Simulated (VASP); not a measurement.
# ZnS (F-43m) in VASP: a series of runs, part 2 of 2

VASP 6.6.1. Earlier steps stand in the parts before.

**4. Vibrations by perturbation theory, PBE (20.56 Å³/atom)**

This run uses another cell than the first one, of 20.56 Å³/atom.

The input, INCAR:

```
SYSTEM = ZnS
  ALGO = Normal
  EDIFF = 1E-8
  ENCUT = 520
  GGA = PE
  IBRION = 8
  ISIF = 2
  ISMEAR = 0
  LASPH = .TRUE.
  LCHARG = .TRUE.
  LEPSILON = .TRUE.
  LREAL = .FALSE.
  LWAVE = .FALSE.
  NBANDS = 16
  NELM = 80
  NSW = 1
  PREC = Accurate
  SIGMA = 0.01
```

The input, KPOINTS:

```
k-points
0
G
  10 10 10
  0 0 0
```

The input, POSCAR:

```
ZnS
1.0
    0.0000000000      2.7397227431      2.7397227431
    2.7397227431      0.0000000000      2.7397227431
    2.7397227431      2.7397227431      0.0000000000
Zn S
1 1
Direct
    0.0000000000      0.0000000000      0.0000000000
    0.7500000000      0.7500000000      0.7500000000
```

Potentials or basis: VASP PAW PBE potentials, release 64 (Zn, S).

On the command line:

```
> cat potpaw_PBE.64/Zn/POTCAR potpaw_PBE.64/S/POTCAR > POTCAR
> mpirun -np 1 vasp_std > vasp.out
```

OUTCAR:

```text
SYSTEM = ZnS
   EDIFF = 1E-8
   ENCUT = 520
   GGA = PE
   IBRION = 8
   ISIF = 2
   ISMEAR = 0
   LASPH = .TRUE.
   LEPSILON = .TRUE.
   LREAL = .FALSE.
   NELM = 80
   NSW = 1
   PREC = Accurate

 ion  position               nearest neighbor table
   1  0.000  0.000  0.000-   2 2.37   2 2.37   2 2.37   2 2.37
   2  0.750  0.750  0.750-   1 2.37   1 2.37   1 2.37   1 2.37

  LATTYP: Found a face centered cubic cell.
 ALAT       =     5.4794454862

  Lattice vectors:

 A1 = (   0.0000000000,   2.7397227431,   2.7397227431)
 A2 = (   2.7397227431,   0.0000000000,   2.7397227431)
 A3 = (   2.7397227431,   2.7397227431,   0.0000000000)

Analysis of symmetry for initial positions (statically):
[... 759 lines left out ...]
  z     0.00000     0.00000    -0.00000     4.12709     0.00000     0.00000

 SECOND DERIVATIVES (NOT SYMMETRIZED)
 ------------------------------------
               1X          1Y          1Z          2X          2Y          2Z
  1X    -5.015274    0.000000    0.000000    5.015274    0.000000    0.000000
  1Y     0.000000   -5.015274    0.000000    0.000000    5.015274    0.000000
  1Z     0.000000    0.000000   -5.015274    0.000000    0.000000    5.015274
  2X     5.013125    0.000000    0.000000   -5.013125    0.000000    0.000000
  2Y     0.000000    5.013125    0.000000    0.000000   -5.013125    0.000000
  2Z     0.000000    0.000000    5.013125    0.000000    0.000000   -5.013125

 Eigenvectors and eigenvalues of the dynamical matrix
 ----------------------------------------------------

   1 f  =    7.546783 THz    47.417836 2PiTHz  251.733583 cm-1    31.210972 meV
             X         Y         Z           dx          dy          dz
      0.000000  0.000000  0.000000     0.000000    0.573694    0.000000
      4.109584  4.109584  4.109584     0.000000   -0.819069    0.000000
[... 21 lines left out ...]
   6 f/i=    0.000760 THz     0.004774 2PiTHz    0.025346 cm-1     0.003143 meV
             X         Y         Z           dx          dy          dz
      0.000000  0.000000  0.000000     0.000000    0.000000    0.819069
      4.109584  4.109584  4.109584     0.000000    0.000000    0.573694

--------------------------------------------------------------------------------------------------------

 MACROSCOPIC STATIC DIELECTRIC TENSOR IONIC CONTRIBUTION
 ------------------------------------------------------
           3.732260    -0.000000     0.000000
          -0.000000     3.732260    -0.000000
           0.000000    -0.000000     3.732260
 ------------------------------------------------------

 ELASTIC MODULI CONTR FROM IONIC RELAXATION (kBar)
 Direction    XX          YY          ZZ          XY          YZ          ZX
 --------------------------------------------------------------------------------
 XX          -0.0000     -0.0000      0.0000     -0.0000      0.0000     -0.0000
 YY          -0.0000     -0.0000     -0.0000     -0.0000     -0.0000     -0.0000
 ZZ           0.0000     -0.0000     -0.0000      0.0000     -0.0000     -0.0000
 XY          -0.0000     -0.0000      0.0000   -132.2797     -0.0000      0.0000
 YZ           0.0000     -0.0000     -0.0000     -0.0000   -132.2797      0.0000
 ZX          -0.0000     -0.0000     -0.0000      0.0000      0.0000   -132.2797
 --------------------------------------------------------------------------------

 PIEZOELECTRIC TENSOR IONIC CONTR  for field in x, y, z        (C/m^2)
          XX          YY          ZZ          XY          YZ          ZX
  --------------------------------------------------------------------------------
  x     0.00000    -0.00000    -0.00000    -0.00000    -0.66116     0.00000
  y    -0.00000    -0.00000    -0.00000     0.00000     0.00000    -0.66116
  z    -0.00000    -0.00000     0.00000    -0.66116    -0.00000     0.00000
```

stdout:

```text
POSCAR found type information on POSCAR ZnS
 POSCAR found :  2 types and       2 ions
 scaLAPACK will be used
 LDA part: xc-table for (Slater+PW92), standard interpolation
 POSCAR, INCAR and KPOINTS ok, starting setup
 FFT: planning ... GRIDC
 FFT: planning ... GRID_SOFT
 FFT: planning ... GRID
 WAVECAR not read
 entering main loop
[... 23 lines left out ...]
  Direction:   3
 dielectric tensor                  component  3 :     0.746     0.874     5.970
 Linear response DOF=           2
 Linear response progress:
 first order change of Fermi-energy  -0.17761E-04
 force on displaced ion       1 direction 1 :  -5.015  -0.000  -0.000
 Born effective charge ion    1 direction 1 :   2.061   0.000   0.000
 Linear response progress:
 first order change of Fermi-energy   0.26678E-03
 force on displaced ion       2 direction 1 :  -5.013   0.000   0.000
 Born effective charge ion    2 direction 1 :  -2.064   0.000   0.000
 Born effective charges drift removed
 Linear response finished
```

Wall time 30 min (1 thread of Intel Xeon 8259CL, shared host); peak memory 0.41 GiB.

Results:

| Item | Value |
| --- | --- |
| Electronic dielectric tensor (diagonal) | 5.97 |
| Born charges (mean of the diagonal) | Zn +2.06; S -2.06 e |
| Highest phonon frequency at Γ, LO-TO splitting left out | 252 cm⁻¹ |

Phonon frequencies in cm⁻¹ (negative: imaginary):
| q point | frequencies |
| --- | --- |
| (0.000, 0.000, 0.000) | 0 0 0 252 252 252 |

Electronic dielectric tensor:
```
5.97 0.00 0.00
0.00 5.97 0.00
0.00 0.00 5.97
```

Born effective charge tensors (e):
atom 1, Zn
```
2.06 0.00 0.00
0.00 2.06 0.00
0.00 0.00 2.06
```
atom 2, S
```
-2.06  0.00  0.00
 0.00 -2.06  0.00
 0.00  0.00 -2.06
```

Caveat: the cell stands under pressure or tension, which shifts response properties.

**5. Elastic constants, PBE**

This run uses another cell than the first one, of 15.33 Å³/atom.

The input, INCAR:

```
SYSTEM = ZnS
ALGO = Normal
EDIFF = 1E-8
ENCUT = 600
GGA = PE
IBRION = 6
ISIF = 3
ISMEAR = 0
LASPH = .TRUE.
LCHARG = .FALSE.
LREAL = .FALSE.
LWAVE = .FALSE.
NELM = 100
NFREE = 2
NSW = 1
POTIM = 0.015
PREC = Accurate
SIGMA = 0.01
```

KPOINTS is that of step 4.

The input, POSCAR:

```
ZnS
1.0
    0.0000000000      2.4839667134      2.4839667134
    2.4839667134      0.0000000000      2.4839667134
    2.4839667134      2.4839667134      0.0000000000
Zn S
1 1
Direct
    0.0000000000      0.0000000000      0.0000000000
    0.7500000000      0.7500000000      0.7500000000
```

Potentials or basis: VASP PAW PBE potentials, release 64 (Zn, S).

On the command line:

```
> cat potpaw_PBE.64/Zn/POTCAR potpaw_PBE.64/S/POTCAR > POTCAR
> mpirun -np 1 vasp_std > vasp.out
```

OUTCAR:

```text
SYSTEM = ZnS
   EDIFF = 1E-8
   ENCUT = 600
   GGA = PE
   IBRION = 6
   ISIF = 3
   ISMEAR = 0
   LASPH = .TRUE.
   LREAL = .FALSE.
   NELM = 100
   NFREE = 2
   NSW = 1
   POTIM = 0.015
   PREC = Accurate

 ion  position               nearest neighbor table
   1  0.000  0.000  0.000-   2 2.15   2 2.15   2 2.15   2 2.15
   2  0.750  0.750  0.750-   1 2.15   1 2.15   1 2.15   1 2.15

  LATTYP: Found a face centered cubic cell.
 ALAT       =     4.9679334268

  Lattice vectors:

 A1 = (   0.0000000000,   2.4839667134,   2.4839667134)
 A2 = (   2.4839667134,   0.0000000000,   2.4839667134)
 A3 = (   2.4839667134,   2.4839667134,   0.0000000000)

Analysis of symmetry for initial positions (statically):
=====================================================================
 Subroutine PRICEL returns:
 Original cell was already a primitive cell.

 Routine SETGRP: Setting up the symmetry group for a
 face centered cubic supercell.

 Subroutine GETGRP returns: Found 24 space group operations
 (whereof 24 operations were pure point group operations)
 out of a pool of 48 trial point group operations.

The static configuration has the point symmetry T_d .

Analysis of symmetry for dynamics (positions and initial velocities):
[... 750 lines left out ...]
  -------------------------------------------------------------------------------------
  Total        6.7611525      6.7670049      6.7670049      0.0000000     -0.2736778      0.0000000
  in kB      353.3979334    353.7038280    353.7038280      0.0000000    -14.3048362      0.0000000
  external PRESSURE =     353.6018631 kB  Pullay stress =       0.0000000 kB
[... 17 lines left out ...]
  FREE ENERGIE OF THE ION-ELECTRON SYSTEM (eV)
  ---------------------------------------------------
  free  energy   TOTEN  =        -6.0107555851 eV

  energy  without entropy=       -6.0107555851  energy(sigma->0) =       -6.01075559

 INTERNAL STRAIN TENSORS FROM STRAINED CELLS
 ============================================

 INTERNAL STRAIN TENSOR FOR ION    1 for displacements in x,y,z  (eV/Angst):
          X           Y           Z          XY          YZ          ZX
  --------------------------------------------------------------------------------
  x     0.00000    -0.00000    -0.00000     0.00000   -18.24617     0.00000
  y     0.00000    -0.00000    -0.00000     0.00000     0.00000   -18.24656
  z     0.00000    -0.00000     0.00000   -18.24590     0.00000     0.00000

 INTERNAL STRAIN TENSORS FROM DISPLACED ATOMS
 ============================================

 INTERNAL STRAIN TENSOR FOR ION    1 for displacements in x,y,z  (eV/Angst):
          X           Y           Z          XY          YZ          ZX
  --------------------------------------------------------------------------------
  x    -0.00000    -0.00000    -0.00000     0.00000   -18.24518     0.00000
  y    -0.00000     0.00000    -0.00000     0.00000     0.00000   -18.24518
  z    -0.00000    -0.00000    -0.00000   -18.24518     0.00000     0.00000

 INTERNAL STRAIN TENSOR FOR ION    2 for displacements in x,y,z  (eV/Angst):
          X           Y           Z          XY          YZ          ZX
  --------------------------------------------------------------------------------
  x     0.00000    -0.00000    -0.00000     0.00000    18.24386     0.00000
  y    -0.00000     0.00000    -0.00000     0.00000     0.00000    18.24386
  z    -0.00000    -0.00000     0.00000    18.24386     0.00000     0.00000

 Eigenvectors and eigenvalues of the dynamical matrix
 ----------------------------------------------------

   1 f  =   12.170672 THz    76.470587 2PiTHz  405.969919 cm-1    50.333832 meV
             X         Y         Z           dx          dy          dz
      0.000000  0.000000  0.000000     0.573546   -0.000000    0.000000
      3.725950  3.725950  3.725950    -0.819173    0.000000    0.000000
[... 21 lines left out ...]
   6 f/i=    0.000974 THz     0.006120 2PiTHz    0.032492 cm-1     0.004028 meV
             X         Y         Z           dx          dy          dz
      0.000000  0.000000  0.000000     0.000000    0.000000    0.819173
      3.725950  3.725950  3.725950     0.000000    0.000000    0.573546

--------------------------------------------------------------------------------------------------------

 ELASTIC MODULI CONTR FROM IONIC RELAXATION (kBar)
 Direction    XX          YY          ZZ          XY          YZ          ZX
 --------------------------------------------------------------------------------
 XX          -0.0000      0.0000      0.0000      0.0000     -0.0000      0.0000
 YY           0.0000     -0.0000     -0.0000      0.0000      0.0000      0.0000
 ZZ           0.0000     -0.0000     -0.0000     -0.0000      0.0000      0.0000
 XY           0.0000      0.0000     -0.0000  -1334.3145      0.0000      0.0000
 YZ          -0.0000      0.0000      0.0000      0.0000  -1334.3145      0.0000
 ZX           0.0000      0.0000      0.0000      0.0000      0.0000  -1334.3145
 --------------------------------------------------------------------------------

 TOTAL ELASTIC MODULI (kBar)
 Direction    XX          YY          ZZ          XY          YZ          ZX
 --------------------------------------------------------------------------------
 XX        1813.5792   1649.4296   1649.4296      0.0000     -0.0000      0.0000
 YY        1649.4296   1813.5792   1649.4296      0.0000      0.0000     -0.0000
 ZZ        1649.4296   1649.4296   1813.5792      0.0000     -0.0000     -0.0000
 XY           0.0000      0.0000      0.0000    294.0001      0.0000      0.0000
 YZ          -0.0000      0.0000     -0.0000      0.0000    294.0001      0.0000
 ZX           0.0000     -0.0000     -0.0000      0.0000      0.0000    294.0001
 --------------------------------------------------------------------------------
```

Wall time 28 min (1 thread of Intel Xeon 8259CL, shared host); peak memory 0.36 GiB.

What came out:

```
Elastic constants C11, C12, C44                         : 217, 200, 29 GPa
Voigt bulk modulus                                      : 206 GPa
Highest phonon frequency at Γ, LO-TO splitting left out : 406 cm⁻¹
```

Phonon frequencies in cm⁻¹ (negative: imaginary):
```
              q point        frequencies
(0.000, 0.000, 0.000)  0 0 0 406 406 406
```

Elastic tensor in Voigt notation (GPa, in the Cartesian axes of the cell as first typed):
```
217 200 200   0   0   0
200 217 200   0   0   0
200 200 217   0   0   0
  0   0   0  29   0   0
  0   0   0   0  29   0
  0   0   0   0   0  29
```

Clamped-ion elastic tensor (GPa):
```
217 200 200   0   0   0
200 217 200   0   0   0
200 200 217   0   0   0
  0   0   0 163   0   0
  0   0   0   0 163   0
  0   0   0   0   0 163
```

Note on the elastic constants: the cell is under a pressure of 35.3 GPa, the mean of the first three numbers on the first "in kB" line of OUTCAR. That line isn't among those quoted here. By convention, VASP's IBRION = 6 tables give the curvature of the energy in logarithmic strain, while the moduli and stability follow from the slopes of stress against strain. In a stressed cell the two differ by the pressure in the nine constants of the upper-left block (C11, C12, …, C33). So 35.3 GPa was added to those nine, and the others, such as C44, are unchanged. That makes C11 217 GPa in place of 181, and the Voigt bulk modulus 206 GPa in place of 170. The table in the OUTCAR excerpt is as VASP printed it.

Caveat: the cell is under stress, which shifts elastic constants.

**6. Elastic constants, PBE**

This run uses another cell than the first one, of 16.92 Å³/atom.

The input, INCAR:

```
SYSTEM = ZnS
PREC = Accurate ; ENCUT = 600
EDIFF = 1E-8 ; ISMEAR = 0
SIGMA = 0.01 ; LREAL = .FALSE.
LASPH = .TRUE. ; NELM = 100
ALGO = Normal ; ISIF = 3
LWAVE = .FALSE. ; LCHARG = .FALSE.
GGA = PE ; IBRION = 6
NFREE = 2 ; POTIM = 0.015
NSW = 1
```

The input, KPOINTS:

```
Automatic mesh
0
G
  10 10 10
  0 0 0
```

The input, POSCAR:

```
ZnS
1.0
    0.0000000000      2.5671370829      2.5671370829
    2.5671370829      0.0000000000      2.5671370829
    2.5671370829      2.5671370829      0.0000000000
Zn S
1 1
Direct
    0.0000000000      0.0000000000      0.0000000000
    0.7500000000      0.7500000000      0.7500000000
```

Potentials or basis: VASP PAW PBE potentials, release 64 (Zn, S).

On the command line:

```
> cat potpaw_PBE.64/Zn/POTCAR potpaw_PBE.64/S/POTCAR > POTCAR
> mpirun -np 1 vasp_std > vasp.out
```

Wall time 35 min (1 thread of Intel Xeon 8259CL, shared host); peak memory 0.39 GiB.

It converged, with:

```yaml
Elastic_constants_C11_C12_C44: 163, 133, 42 GPa
Voigt_bulk_modulus: 143 GPa
Highest_phonon_frequency_at_Γ_LO-TO_splitting_left_out: 350 cm⁻¹
```

Phonon frequencies in cm⁻¹ (negative: imaginary):
```
              q point        frequencies
(0.000, 0.000, 0.000)  0 0 0 350 350 350
```

Elastic tensor in Voigt notation (GPa, in the Cartesian axes of the cell as first typed):
```
163 133 133   0   0   0
133 163 133   0   0   0
133 133 163   0   0   0
  0   0   0  42   0   0
  0   0   0   0  42   0
  0   0   0   0   0  42
```

Clamped-ion elastic tensor (GPa):
```
163 133 133   0   0   0
133 163 133   0   0   0
133 133 163   0   0   0
  0   0   0 119   0   0
  0   0   0   0 119   0
  0   0   0   0   0 119
```

Note on the elastic constants: here the cell is under a pressure of 18.3 GPa, so 18.3 GPa was added to the nine constants of the upper-left block (C11, C12, …, C33). That makes C11 163 GPa in place of 145, and the Voigt bulk modulus 143 GPa in place of 125.

Caveat: the cell is under stress, which shifts elastic constants.
